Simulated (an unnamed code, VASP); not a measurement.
# Two plane-wave programs on Si

File INCAR:

```
SYSTEM = Si
PREC = Accurate ; ENCUT = 520
EDIFF = 1E-7 ; ISMEAR = -1
SIGMA = 0.1 ; LREAL = .FALSE.
LASPH = .TRUE. ; NELM = 100
ALGO = Normal ; ISIF = 2
LWAVE = .FALSE. ; LCHARG = .FALSE.
GGA = RP ; NBANDS = 11
```

Contents of KPOINTS:

```
Automatic mesh
0
G
  15 15 10
  0 0 0
```

POSCAR

```
Si
1.0
   -2.3451615751      2.3462215090      1.2998867460
    2.3462215090     -2.3451615751      1.2998867460
    2.3476872412      2.3476872412     -1.2979454752
Si
2
Direct
    0.9999999129      0.0000000871      0.0000000000
    0.7500000871      0.2499999129      0.5000000000
```

Input for the unnamed code:

```yaml
crystal:
  lattice:
    - [-2.3451615751, 2.346221509, 1.299886746]
    - [2.346221509, -2.3451615751, 1.299886746]
    - [2.3476872412, 2.3476872412, -1.2979454752]
  atoms:
    - { symbol: Si, position: [0.9999999129, 8.71e-08, 0.0] }
    - { symbol: Si, position: [0.7500000871, 0.2499999129, 0.5] }
hamiltonian:
  xc: rpbe
  pseudopotentials:
    kind: paw
    paw:
      Si: "pseudopotentials/Si.paw"
basis:
  ecutwfc: 420
  fft_grid_basis: typed
kpoints:
  mp_grid: { grid: [15, 15, 10], shift: [0, 0, 0] }
magnetization:
  spin_polarized: false
scf:
  occupations: { method: fermi_dirac, width: 0.1 }
  lower_state_search: "off"
output:
  stress: true
  write_density: true
  write_potential: true
  elf: true
  volumetric_format: npy
```

Alike in both runs: task single point; functional RPBE; k mesh 15 × 15 × 10; occupations fermi-dirac, width 0.1 eV; no spin polarisation.

```csv
,VASP,unnamed code
version,VASP 6.6.1,unnamed code
potentials or method,"VASP PAW PBE potentials, release 64 (Si)","plane waves (420 eV) with PAW, scalar-relativistic"
plane-wave cutoff (eV),520,420
valence electrons in the cell,8,8
```

VASP gave:

- pressure (GPa): 10.1
- traceless stress, the component that is largest in VASP (GPa): -0.66

Which values does the unnamed code return?

Pressure (GPa): 10.6; traceless stress, the component that is largest in VASP (GPa): -0.67.

VASP's potentials were made for PBE, not for RPBE.

Cost of the runs:

- unnamed code: 9.5 s of wall time on 2 threads of an Arm Neoverse N1.

Each time is that of a single run on a shared host, so it is rough. A time includes anything else that the run computed. The unnamed code was a development build.
